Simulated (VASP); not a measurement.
A run of VASP 6.6.1 is set up as follows.

The input INCAR:

```
ALGO     = Normal         # electronic algorithm
EDIFF    = 1E-6           # SCF threshold, eV
ENCUT    = 600            # plane-wave cutoff, eV
GGA      = PE             # functional
GGA_COMPAT= F            
ISIF     = 2              # what is computed and relaxed
ISMEAR   = 0              # smearing method
LASPH    = T              # aspherical terms in the spheres
LCHARG   = F              # write CHGCAR
LREAL    = F              # projectors in reciprocal space
LWAVE    = F              # write WAVECAR
NBANDS   = 11             # bands
NELM     = 120            # most SCF steps
PREC     = Accurate       # precision mode
SIGMA    = 0.05           # smearing width, eV
```

The input KPOINTS:

```
k-points
0
Gamma
  8 8 8
```

POSCAR

```
MgS
1.0
    0.0000000000      2.7317325000      2.4715675000
    2.7317325000      0.0000000000      2.4715675000
    2.7317325000      2.7317325000      0.0000000000
Mg S
1 1
Direct
    0.0000000000      0.0000000000      0.0000000000
    0.5000000000      0.5000000000      0.5000000000
```

Potentials or basis: VASP PAW PBE potentials, release 64 (Mg, S).

Command:

```sh
$ cat potpaw_PBE.64/Mg/POTCAR potpaw_PBE.64/S/POTCAR > POTCAR
$ mpirun -np 1 vasp_std > vasp.out
```

Question: Estimate the pressure.

Answer: -0.9 GPa.

Question: Predict the band gap on the k mesh.

Answer: 2.35 eV (least direct gap 3.22 eV).

Stress tensor (GPa, compression positive):
```
-4.18  0.00  0.00
 0.00 -4.18  0.00
 0.00  0.00  5.63
```

Caveat: the cell differs from its parent crystal (strain +0.050 along x and y, -0.050 along z); the stress differs along the axes, from -4 to 6 GPa. A k mesh can miss the band edges.

The PBE single point behind this (2 atoms in its input) took 29 s on one MPI rank of Intel Xeon 8259CL. The host was shared, so the time is rough.
